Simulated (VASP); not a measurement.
Wanted: the native input for a VASP 6.6.1 run.

- Task: single point
- Functional: PBE
- Potentials or basis: VASP PAW PBE potentials, release 64 (Ca_sv)
- Cutoff: 520 eV
- k mesh: 18 × 18 × 10
- Occupations: gaussian, width 0.1 eV
- Spin: no spin polarisation
- Dipole correction: no
- Further INCAR settings: ALGO = Fast; EDIFF = 1e-06; NBANDS = 17

The structure of Ca lies in POSCAR:

```
Ca
1.0
    1.9712759950     -3.3954901800      0.0000000000
    1.9712759950      3.3954901800      0.0000000000
    0.0000000000      0.0000000000      6.5091117400
Ca
2
Direct
    0.8355866000      0.1644134000      0.2500000000
    0.1644134000      0.8355866000      0.7500000000
```

The input as run:

INCAR

```
  PREC = Accurate
  ENCUT = 520
  EDIFF = 1E-6
  ISMEAR = 0
  SIGMA = 0.1
  LREAL = F
  LASPH = T
  NELM = 60
  ALGO = Fast
  ISIF = 2
  LWAVE = F
  LCHARG = T
  GGA = PE
  LELF = T
  LVHAR = T
  NBANDS = 17
```

KPOINTS

```
Automatic mesh
0
Gamma
  18 18 10
```

Potentials or basis: VASP PAW PBE potentials, release 64 (Ca_sv).

Launch:

```bash
$ cat potpaw_PBE.64/Ca_sv/POTCAR > POTCAR
$ mpirun -np 1 vasp_std > vasp.out
```

Results of the run:

```
Pressure               : -0.5 GPa
Largest force          : 0.016 eV/Å
Band gap on the k mesh : zero (bands 10 and 11 overlap by 0.51 eV)
```

Run time: 8.8 min on 1 thread of AMD EPYC 9R45 96-Core Processor (Zen 5) (shared host), peak memory 0.7 GiB.
